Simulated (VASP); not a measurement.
Input of a VASP 6.6.1 run:

Contents of INCAR:

```
SYSTEM = Ti
  PREC = Accurate
  ENCUT = 550
  EDIFF = 1E-6
  ISMEAR = 0
  SIGMA = 0.15
  LREAL = .FALSE.
  LASPH = .TRUE.
  NELM = 300
  ALGO = All
  ISIF = 2
  LWAVE = .FALSE.
  LCHARG = .TRUE.
  GGA = PS
  LVHAR = .TRUE.
  NBANDS = 25
  GGA_COMPAT = .FALSE.
  ISEARCH = 1
  KPAR = 4
```

File KPOINTS:

```
regular mesh
0
G
  12 12 14
  0 0 0
```

POSCAR

```
Ti
1.0
    4.6504000000      0.0000000000      0.0000000000
   -2.3252000000      4.0273645378      0.0000000000
    0.0000000000      0.0000000000      2.7312000000
Ti
3
Direct
    0.0000000000      0.0000000000      0.0000000000
    0.3333333333      0.6666666667      0.5000000000
    0.6666666667      0.3333333333      0.5000000000
```

Potentials or basis: VASP PAW PBE potentials, release 64 (Ti_sv).

Run with:

```console
$ cat potpaw_PBE.64/Ti_sv/POTCAR > POTCAR
$ mpirun -np 4 vasp_std > vasp.out
```

Problem. Estimate the pressure.

Solution. -3.7 GPa.

Problem. What does it give for the band gap on the k mesh?

Solution. Zero (bands 18 and 19 overlap by 0.31 eV).

Stress tensor (GPa, compression positive):
```
-7.05  0.00  0.00
 0.00 -7.05  0.00
 0.00  0.00  2.92
```

Caveat: the stress differs along the axes, from -7 to 3 GPa; the PAW data sets were made with another functional, which shifts forces and pressure a little.

Run time: the PBEsol single point behind this (3 atoms in its input) took 59 s (wall time) on 4 MPI ranks of Intel Xeon Platinum 8488C (Sapphire Rapids). The host was shared with other jobs.
